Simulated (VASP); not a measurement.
Input of a VASP 6.6.1 run:

File INCAR:

```
SYSTEM = AlRu
PREC     = Accurate       ! precision mode
ENCUT    = 600            ! plane-wave cutoff, eV
EDIFF    = 1E-8           ! SCF threshold, eV
ISMEAR   = -1             ! smearing method
SIGMA    = 0.15           ! smearing width, eV
LREAL    = .False.        ! projectors in reciprocal space
LASPH    = .True.         ! aspherical terms in the spheres
NELM     = 100            ! most SCF steps
ALGO     = Normal         ! electronic algorithm
ISIF     = 3              ! what is computed and relaxed
LWAVE    = .False.        ! write WAVECAR
LCHARG   = .True.         ! write CHGCAR
GGA      = CA             ! functional
NBANDS   = 16             ! bands
IBRION   = 6              ! ionic algorithm
NFREE    = 2            
POTIM    = 0.015          ! step
NSW      = 1              ! ionic steps
```

The input KPOINTS:

```
Automatic mesh
0
Gamma
  14 14 14
  0 0 0
```

POSCAR

```
AlRu
1.0
    2.9276575817      0.0000000000      0.0000000000
    0.0000000000      2.9276575817      0.0000000000
    0.0000000000      0.0000000000      2.9276575817
Al Ru
1 1
Direct
    0.0000000000      0.0000000000      0.0000000000
    0.5000000000      0.5000000000      0.5000000000
```

Potentials or basis: VASP PAW LDA potentials, release 64 (Al, Ru_pv).

Command:

```bash
$ cat potpaw_LDA.64/Al/POTCAR potpaw_LDA.64/Ru_pv/POTCAR > POTCAR
$ mpirun -np 1 vasp_std > vasp.out
```

Q: Estimate the elastic constants C11, C12, C44.

A: 401, 195, 153 GPa.

Q: Estimate the Voigt bulk modulus.

A: 264 GPa.

Q: Predict the highest phonon frequency at Γ, LO-TO splitting left out.

A: 345 cm⁻¹.

Phonon frequencies in cm⁻¹ (negative: imaginary):
```tsv
q point	frequencies
(0.000, 0.000, 0.000)	0 0 0 345 345 345
```

Note on the elastic constants: the cell is under a pressure of 7.7 GPa, the mean of the first three numbers on OUTCAR's first "in kB" line. By convention, VASP's IBRION = 6 tables give the curvature of the energy in logarithmic strain, while the moduli and stability follow from the slopes of stress against strain. In a stressed cell the two differ by the pressure in the nine constants of the upper-left block (C11, C12, …, C33). So 7.7 GPa was added to those nine, and the others, such as C44, are unchanged. That makes C11 401 GPa in place of 393, and the Voigt bulk modulus 264 GPa in place of 256.

Caveat: the cell is under stress, which shifts elastic constants.

The LDA elastic-constant run behind this (2 atoms in its input) took 16 min on one MPI rank of AMD EPYC 7R13. The host was shared, so the time is rough.
